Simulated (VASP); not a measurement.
# Co (P6_3/mmc) in VASP: a series of runs

Co is run at these levels: PBE; tasks: single point.

Everything below comes from runs of VASP 6.6.1. Logs are shortened: lines on timing, memory, paths and dates and some standing lists are left out, and cuts for length are marked.

## Step 1: The cell of the first run

It takes space group P6_3/mmc (No. 194, hexagonal). Conventional cell: a = 2.458 Å, b = 2.458 Å, c = 3.961 Å, α = 90.00°, β = 90.00°, γ = 120.00°. Within 3.2 Å of Co (site symmetry -6m2) lie 12 Co at 2.44 to 2.46 Å.

## Step 2: Single point, PBE

File INCAR:

```
SYSTEM = Co
PREC     = Accurate       ! precision mode
ENCUT    = 520            ! plane-wave cutoff, eV
EDIFF    = 1E-7           ! SCF threshold, eV
ISMEAR   = 0              ! smearing method
SIGMA    = 1.0            ! smearing width, eV
LREAL    = .False.        ! projectors in reciprocal space
LASPH    = .True.         ! aspherical terms in the spheres
NELM     = 80             ! most SCF steps
ALGO     = Normal         ! electronic algorithm
ISIF     = 2              ! what is computed and relaxed
LWAVE    = .False.        ! write WAVECAR
LCHARG   = .False.        ! write CHGCAR
GGA      = PE             ! functional
NBANDS   = 16             ! bands
```

File KPOINTS:

```
Automatic mesh
0
Gamma
  15 15 8
  0 0 0
```

File POSCAR:

```
Co
1.0
    2.4583936733      0.0000000000      0.0000000000
   -1.2291968366      2.1290313736      0.0000000000
    0.0000000000      0.0000000000      3.9606917934
Co
2
Direct
    0.3333333333      0.6666666667      0.2500000000
    0.6666666667      0.3333333333      0.7500000000
```

Potentials or basis: VASP PAW PBE potentials, release 64 (Co).

On the command line:

```sh
> cat potpaw_PBE.64/Co/POTCAR > POTCAR
> mpirun -np 1 vasp_std > vasp.out
```

OUTCAR:

```text
SYSTEM = Co
   PREC = Accurate
   ENCUT = 520
   EDIFF = 1E-7
   ISMEAR = 0
   LREAL = .False.
   LASPH = .True.
   NELM = 80
   ISIF = 2
   GGA = PE

 ion  position               nearest neighbor table
   1  0.333  0.667  0.250-   2 2.44   2 2.44   2 2.44   2 2.44   2 2.44   2 2.44
   2  0.667  0.333  0.750-   1 2.44   1 2.44   1 2.44   1 2.44   1 2.44   1 2.44

  LATTYP: Found a hexagonal cell.
 ALAT       =     2.4583936733
 C/A-ratio  =     1.6110893208

  Lattice vectors:

 A1 = (   2.4583936733,   0.0000000000,   0.0000000000)
 A2 = (  -1.2291968366,   2.1290313736,   0.0000000000)
 A3 = (   0.0000000000,   0.0000000000,   3.9606917934)

Analysis of symmetry for initial positions (statically):
=====================================================================
 Subroutine PRICEL returns:
 Original cell was already a primitive cell.

 Routine SETGRP: Setting up the symmetry group for a
 hexagonal supercell.

 Subroutine GETGRP returns: Found 24 space group operations
 (whereof 12 operations were pure point group operations)
 out of a pool of 24 trial point group operations.

The static configuration has the point symmetry D_3d.
 The point group associated with its full space group is D_6h.

Analysis of symmetry for dynamics (positions and initial velocities):
=====================================================================
 Subroutine PRICEL returns:
 Original cell was already a primitive cell.

 Routine SETGRP: Setting up the symmetry group for a
 hexagonal supercell.

 Subroutine GETGRP returns: Found 24 space group operations
 (whereof 12 operations were pure point group operations)
 out of a pool of 24 trial point group operations.

The dynamic configuration has the point symmetry D_3d.
 The point group associated with its full space group is D_6h.

 Subroutine INISYM returns: Found 24 space group operations
 (whereof 12 operations are pure point group operations),
 and found     1 'primitive' translations

----------------------------------------------------------------------------------------

                                     Primitive cell

  volume of cell :      20.7302

  direct lattice vectors                    reciprocal lattice vectors
     2.458393673  0.000000000  0.000000000     0.406769677  0.234848582  0.000000000
    -1.229196837  2.129031374  0.000000000     0.000000000  0.469697165  0.000000000
     0.000000000  0.000000000  3.960691793     0.000000000  0.000000000  0.252481145

  length of vectors
     2.458393673  2.458393673  3.960691793     0.469697165  0.469697165  0.252481145

  position of ions in fractional coordinates (direct lattice)
     0.333333333  0.666666667  0.250000000
     0.666666667  0.333333333  0.750000000

  ion indices of the primitive-cell ions
   primitive index   ion index
                 1           1
                 2           2

----------------------------------------------------------------------------------------

 KPOINTS: Automatic mesh

Automatic generation of k-mesh.
 Grid dimensions read from file:
 generate k-points for:   15   15    8

 Generating k-lattice:

  Cartesian coordinates                     Fractional coordinates (reciprocal lattice)
     0.027117978  0.015656572  0.000000000     0.066666667  0.000000000  0.000000000
     0.000000000  0.031313144  0.000000000     0.000000000  0.066666667  0.000000000
     0.000000000  0.000000000  0.031560143     0.000000000  0.000000000  0.125000000

  Length of vectors
     0.031313144  0.031313144  0.031560143

  Shift w.r.t. Gamma in fractional coordinates (k-lattice)
     0.000000000  0.000000000  0.000000000

 Subroutine IBZKPT returns following result:
 ===========================================

 Found    135 irreducible k-points:

 Following reciprocal coordinates:
            Coordinates               Weight
  0.000000  0.000000  0.000000      1.000000
  0.066667 -0.000000  0.000000      6.000000
  0.133333 -0.000000  0.000000      6.000000
  0.200000 -0.000000  0.000000      6.000000
  0.266667 -0.000000  0.000000      6.000000
  0.333333 -0.000000  0.000000      6.000000
[... 16 lines left out ...]
  0.333333  0.200000  0.000000     12.000000
  0.400000  0.200000  0.000000      6.000000
 [... further k-points ...]
   k-points           NKPTS =    135   k-points in BZ     NKDIM =    135   number of bands    NBANDS=     16
   number of dos      NEDOS =    301   number of ions     NIONS =      2
   total plane-waves  NPLWV =   9720
   dimension x,y,z NGX =    18 NGY =   18 NGZ =   30
   dimension x,y,z NGXF=    36 NGYF=   36 NGZF=   60
   ions per type =               2
   NGX,Y,Z   is equivalent  to a cutoff of  12.17, 12.17, 12.59 a.u.
   NGXF,Y,Z  is equivalent  to a cutoff of  24.34, 24.34, 25.18 a.u.
 SYSTEM =  Co
   PREC   = accura    normal or accurate (medium, high low for compatibility)
   ISTART =      0    job   : 0-new  1-cont  2-samecut
   ICHARG =      2    charge: 1-file 2-atom 10-const
   ISPIN  =      1    spin polarized calculation?
   LNONCOLLINEAR =      F non collinear calculations
   LSORBIT =      F    spin-orbit coupling
   LASPH  =      T    aspherical Exc in radial PAW
   ENCUT  =  520.0 eV  38.22 Ry    6.18 a.u.   4.57  4.57  7.36*2*pi/ulx,y,z
   NELM   =     80;   NELMIN=  2; NELMDL= -5     # of ELM steps
   EDIFF  = 0.1E-06   stopping-criterion for ELM
   LREAL  =      F    real-space projection
   EDIFFG = 0.1E-05   stopping-criterion for IOM
   NSW    =      0    number of steps for IOM
   IBRION =     -1    ionic relax: 0-MD 1-quasi-New 2-CG
   NFREE  =      0    steps in history (QN), initial steepest desc. (CG)
   ISIF   =      2    stress and relaxation
   ISYM   =      2    0-nonsym 1-usesym 2-fastsym
   POTIM  = 0.5000    time-step for ionic-motion
   TEBEG  =    0.0;   TEEND  =   0.0 temperature during run
   PSTRESS=    0.0 pullay stress
   NELECT =      18.0000    total number of electrons
   NUPDOWN=      -1.0000    fix difference up-down
   EMIN   =  10.00;   EMAX   =-10.00  energy-range for DOS
   EFERMI =   0.00;   METHOD = LEGACY
   ISMEAR =     0;   SIGMA  =   1.00  broadening in eV -4-tet -1-fermi 0-gaus
   EFERMI_NEDOS =   21; number of points for ismear=-14 and -15
   IALGO  =     38    algorithm
   IMIX   =      4    mixing-type and parameters
     AMIX     =   0.40;   BMIX     =  1.00
     AMIX_MAG =   1.60;   BMIX_MAG =  1.00
  volume/ion in A,a.u.               =      10.37        69.95
  Fermi-wavevector in a.u.,A,eV,Ry     =   1.561819  2.951411 33.188418  2.439280
  Thomas-Fermi vector in A             =   2.664829
   LORBIT       =      0    0 simple, 1 ext, 2 COOP (PROOUT), +10 PAW based schemes
   GGA     = PE    functional components
   LHFCALC =     F    Hartree Fock is set to
   AEXX    =    0.0000 exact exchange contribution
   IVDW    =     0    specifies the selected vdW correction
   LEPSILON=     F    determine dielectric tensor
   LRPA    =     F    only Hartree local field effects (RPA)
 non-spin polarized calculation
 Gauss-broadening in eV      SIGMA  =   1.00
  energy-cutoff  :      520.00
  volume of cell :       20.73
 maximum number of plane-waves:       578
   NGX =  9   NGY =  9   NGZ = 15

 number of electron      17.9999975 magnetization

 Free energy of the ion-electron system (eV)
  ---------------------------------------------------
  ext. energy  EPLUGINS =         0.00000000
  ---------------------------------------------------
  free energy    TOTEN  =       -14.72997041 eV

  energy without entropy =      -12.89372568  energy(sigma->0) =      -13.81184804

 E-fermi :  10.8939     XC(G=0): -13.6901

 val. band max:       10.8899814942   @ k =   0.1333   0.0667   0.3750
 cond. band min:      10.8948736044   @ k =   0.1333  -0.0000   0.5000
 fundamental gap:      0.0048921102
 Fermi energy:        10.8938738069

 k-point     1 :       0.0000    0.0000    0.0000
  band No.  band energies     occupation
      1       1.7345      2.00000
      2       6.0259      2.00000
      3       9.0205      1.99194
      4       9.0273      1.99170
      5       9.0273      1.99170
      6       9.3938      1.96611
[... 8 lines left out ...]
     15      36.3917      0.00000
     16      36.4255      0.00000

 k-point     2 :       0.0667   -0.0000    0.0000
  band No.  band energies     occupation
      1       1.8961      2.00000
      2       6.1300      2.00000
      3       8.8163      1.99670
      4       9.1084      1.98843
      5       9.2025      1.98324
      6       9.3523      1.97075
[... 8 lines left out ...]
     15      34.2607      0.00000
     16      34.6935      0.00000

 k-point     3 :       0.1333   -0.0000    0.0000
  band No.  band energies     occupation
      1       2.3704      2.00000
      2       6.4114      2.00000
      3       8.5593      1.99904
      4       8.9722      1.99343
      5       9.2048      1.98309
      6       9.3430      1.97171
[... 8 lines left out ...]
     15      32.6541      0.00000
     16      33.3143      0.00000

 k-point     4 :       0.2000   -0.0000    0.0000
  band No.  band energies     occupation
      1       3.1229      2.00000
      2       6.7608      2.00000
      3       8.2676      1.99980
      4       8.3009      1.99975
      5       9.0655      1.99028
      6       9.3998      1.96540
[... 8 lines left out ...]
     15      30.7839      0.00000
     16      32.6013      0.00000
[... 324 lines left out ...]
 k-point    22 :       0.2667    0.2000    0.0000
  band No.  band energies     occupation
      1       6.2854      2.00000
      2       7.1250      2.00000
      3       7.2748      2.00000
      4       7.6402      2.00000
      5       8.6385      1.99858
      6       9.1836      1.98442
[... 8 lines left out ...]
     15      22.2085      0.00000
     16      28.0873      0.00000

 k-point    23 :       0.3333    0.2000    0.0000
  band No.  band energies     occupation
      1       6.8200      2.00000
      2       7.0057      2.00000
      3       7.1129      2.00000
      4       7.8502      1.99998
      5       8.6321      1.99862
      6       8.9938      1.99279
[... 8 lines left out ...]
     15      22.3927      0.00000
     16      26.0700      0.00000

 k-point    24 :       0.4000    0.2000    0.0000
  band No.  band energies     occupation
      1       6.9658      2.00000
      2       6.9661      2.00000
      3       7.0486      2.00000
      4       7.9827      1.99996
      5       8.6613      1.99841
      6       8.8950      1.99530
[... 8 lines left out ...]
     15      22.8728      0.00000
     16      24.8513      0.00000

 [... further k-points ...]
[... 5 lines left out ...]
  --------------------------------------------------------------------------------------
  -------------------------------------------------------------------------------------
  Total        0.8521529      0.8521529      0.9699610      0.0000000     -0.0000000      0.0000000
  in kB       65.8602812     65.8602812     74.9653077      0.0000000     -0.0000000      0.0000000
  external PRESSURE =      68.8952900 kB  Pullay stress =       0.0000000 kB

 VOLUME and BASIS-vectors are now :
 -----------------------------------------------------------------------------
  energy-cutoff  :      520.00
  volume of cell :       20.73
      direct lattice vectors                 reciprocal lattice vectors
     2.458393673  0.000000000  0.000000000     0.406769677  0.234848582  0.000000000
    -1.229196837  2.129031374  0.000000000     0.000000000  0.469697165  0.000000000
     0.000000000  0.000000000  3.960691793     0.000000000  0.000000000  0.252481145

 POSITION                                       TOTAL-FORCE (eV/Angst)
 -----------------------------------------------------------------------------------
     -0.00000      1.41935      0.99017         0.000000      0.000000      0.000000
      1.22920      0.70968      2.97052        -0.000000      0.000000      0.000000
 -----------------------------------------------------------------------------------
    total drift:                               -0.000000     -0.000000     -0.000000

  FREE ENERGIE OF THE ION-ELECTRON SYSTEM (eV)
  ---------------------------------------------------
  free  energy   TOTEN  =       -14.7299704083 eV

  energy  without entropy=      -12.8937256759  energy(sigma->0) =      -13.81184804
```

It took 36 s on 1 thread of Intel Xeon Platinum 8259CL at 2.50GHz (Skylake/Cascade Lake), shared host; peak memory 0.15 GiB.

Results:

```
Free energy            : -14.7300 eV
Pressure               : 6.9 GPa
Band gap on the k mesh : zero (band 9 reaches 11.29 eV, above the bottom of band 10 at 9.73 eV)
```

Caveat: the run has no spin polarisation. Spin polarisation is off, so any magnetic state and its effect on volume and gap are missing.

## Step 3: Single point, PBE

File INCAR:

```
SYSTEM = Co
PREC = Accurate
ENCUT = 520
EDIFF = 1E-7
ISMEAR = 1
SIGMA = 0.01
LREAL = .False.
LASPH = .True.
NELM = 60
ALGO = Normal
ISIF = 2
LWAVE = .False.
LCHARG = .True.
GGA = PE
LELF = .True.
LVHAR = .True.
NBANDS = 16
```

KPOINTS is that of step 2.

POSCAR is that of step 2.

Potentials or basis: VASP PAW PBE potentials, release 64 (Co).

On the command line:

```sh
> cat potpaw_PBE.64/Co/POTCAR > POTCAR
> mpirun -np 1 vasp_std > vasp.out
```

It took 35 s on 1 thread of Intel Xeon Platinum 8259CL at 2.50GHz (Skylake/Cascade Lake), shared host; peak memory 0.15 GiB.

The run converged. Its results:

```
Free energy            : -13.6391 eV
Pressure               : -1.8 GPa
Band gap on the k mesh : zero (band 9 reaches 11.21 eV, above the bottom of band 10 at 9.66 eV)
```

Stress tensor (GPa, compression positive):
```
-1.80  0.00  0.00
 0.00 -1.80  0.00
 0.00  0.00 -1.94
```

Levels at points of the mesh, in eV from the Fermi level:
```
           k point  band 6  band 7  band 8  band 9  band 10  band 11  band 12  band 13
(0.00, 0.00, 0.00)   -1.52   -1.52   -1.16   -1.16    -0.04     0.09     0.09     7.30
(0.00, 0.00, 0.50)   -1.96   -1.96   -1.96   -0.25    -0.25    -0.25    -0.25    15.87
```

Caveat: the run has no spin polarisation. Spin polarisation is off, so any magnetic state and its effect on volume and gap are missing.

## Step 4: Single point, PBE

File INCAR:

```
ALGO     = Normal         # electronic algorithm
EDIFF    = 1E-6           # SCF threshold, eV
ENCUT    = 520            # plane-wave cutoff, eV
GGA      = PE             # functional
ISIF     = 2              # what is computed and relaxed
ISMEAR   = 1              # smearing method
LASPH    = True           # aspherical terms in the spheres
LCHARG   = True           # write CHGCAR
LELF     = True           # ELF
LREAL    = False          # projectors in reciprocal space
LVHAR    = True         
LWAVE    = False          # write WAVECAR
NBANDS   = 16             # bands
NELM     = 100            # most SCF steps
PREC     = Accurate       # precision mode
SIGMA    = 0.03           # smearing width, eV
```

File KPOINTS:

```
k-points
0
Gamma
  15 15 8
```

POSCAR is that of step 3.

Potentials or basis: VASP PAW PBE potentials, release 64 (Co).

On the command line:

```sh
> cat potpaw_PBE.64/Co/POTCAR > POTCAR
> mpirun -np 1 vasp_std > vasp.out
```

OUTCAR:

```text
EDIFF = 1E-6
   ENCUT = 520
   GGA = PE
   ISIF = 2
   ISMEAR = 1
   LASPH = True
   LREAL = False
   NELM = 100
   PREC = Accurate

 ion  position               nearest neighbor table
   1  0.333  0.667  0.250-   2 2.44   2 2.44   2 2.44   2 2.44   2 2.44   2 2.44
   2  0.667  0.333  0.750-   1 2.44   1 2.44   1 2.44   1 2.44   1 2.44   1 2.44

  LATTYP: Found a hexagonal cell.
 ALAT       =     2.4583936733
 C/A-ratio  =     1.6110893208

  Lattice vectors:

 A1 = (   2.4583936733,   0.0000000000,   0.0000000000)
 A2 = (  -1.2291968366,   2.1290313736,   0.0000000000)
 A3 = (   0.0000000000,   0.0000000000,   3.9606917934)

Analysis of symmetry for initial positions (statically):
=====================================================================
 Subroutine PRICEL returns:
 Original cell was already a primitive cell.

 Routine SETGRP: Setting up the symmetry group for a
 hexagonal supercell.

 Subroutine GETGRP returns: Found 24 space group operations
[... 158 lines left out ...]

 Free energy of the ion-electron system (eV)
  ---------------------------------------------------
  ext. energy  EPLUGINS =         0.00000000
  ---------------------------------------------------
  free energy    TOTEN  =       -13.63907483 eV

  energy without entropy =      -13.63905932  energy(sigma->0) =      -13.63906966

 E-fermi :  10.8599     XC(G=0): -13.6930

 val. band max:       10.8537124424   @ k =   0.3333   0.3333   0.1250
 cond. band min:      10.8615054620   @ k =   0.2000   0.0667   0.3750
 fundamental gap:      0.0077930196
 Fermi energy:        10.8599129897

 k-point     1 :       0.0000    0.0000    0.0000
  band No.  band energies     occupation
      1       1.7294      2.00000
      2       5.9835      2.00000
      3       8.9454      2.00000
      4       8.9778      2.00000
      5       8.9778      2.00000
      6       9.3424      2.00000
[... 433 lines left out ...]
      3       7.0088      2.00000
      4       7.9495      2.00000
      5       8.5950      2.00000
      6       8.8309      2.00000
[... 8 lines left out ...]
     15      22.8605      0.00000
     16      24.8155      0.00000

 [... further k-points ...]
[... 5 lines left out ...]
  --------------------------------------------------------------------------------------
  -------------------------------------------------------------------------------------
  Total       -0.2349148     -0.2349148     -0.2576272     -0.0000000      0.0000000      0.0000000
  in kB      -18.1558407    -18.1558407    -19.9112128     -0.0000000      0.0000000      0.0000000
  external PRESSURE =     -18.7409647 kB  Pullay stress =       0.0000000 kB

 VOLUME and BASIS-vectors are now :
 -----------------------------------------------------------------------------
  energy-cutoff  :      520.00
  volume of cell :       20.73
      direct lattice vectors                 reciprocal lattice vectors
     2.458393673  0.000000000  0.000000000     0.406769677  0.234848582  0.000000000
    -1.229196837  2.129031374  0.000000000     0.000000000  0.469697165  0.000000000
     0.000000000  0.000000000  3.960691793     0.000000000  0.000000000  0.252481145

 POSITION                                       TOTAL-FORCE (eV/Angst)
 -----------------------------------------------------------------------------------
     -0.00000      1.41935      0.99017        -0.000000     -0.000000      0.000000
      1.22920      0.70968      2.97052         0.000000      0.000000      0.000000
 -----------------------------------------------------------------------------------
    total drift:                               -0.000000     -0.000000     -0.000000

  FREE ENERGIE OF THE ION-ELECTRON SYSTEM (eV)
  ---------------------------------------------------
  free  energy   TOTEN  =       -13.6390748276 eV

  energy  without entropy=      -13.6390593216  energy(sigma->0) =      -13.63906966
```

stdout:

```text
POSCAR found type information on POSCAR Co
 POSCAR found :  1 types and       2 ions
 scaLAPACK will be used
 LDA part: xc-table for (Slater+PW92), standard interpolation
 POSCAR, INCAR and KPOINTS ok, starting setup
 FFT: planning ... GRIDC
 FFT: planning ... GRID_SOFT
 FFT: planning ... GRID
 WAVECAR not read
 entering main loop
```

It took 34 s on 1 thread of Intel Xeon Platinum 8259CL at 2.50GHz (Skylake/Cascade Lake), shared host; peak memory 0.16 GiB.

What came out:

* Free energy: -13.6391 eV
* Pressure: -1.9 GPa
* Band gap on the k mesh: zero (band 9 reaches 11.21 eV, above the bottom of band 10 at 9.66 eV)

Stress tensor (GPa, compression positive):
```
-1.82  0.00  0.00
 0.00 -1.82  0.00
 0.00  0.00 -1.99
```

Caveat: the run has no spin polarisation.

## Step 5: Overview

| smearing | gap on the mesh (eV) | pressure (GPa) |
| --- | --- | --- |
| gaussian 1 eV | none | 6.9 |
| methfessel-paxton 0.01 eV | none | -1.8 |
| methfessel-paxton 0.03 eV | none | -1.9 |

Alike in all rows: task single point; level PBE; potentials or basis VASP PAW PBE potentials, release 64 (Co); no spin polarisation; cell as given; k mesh 15 × 15 × 8; cutoff (eV) 520.

Every run on the cell as given and a fine mesh finds a metal.

Caveats: the run has no spin polarisation.

Total energies depend on the potentials used, so only differences within one code and one set of settings carry meaning.
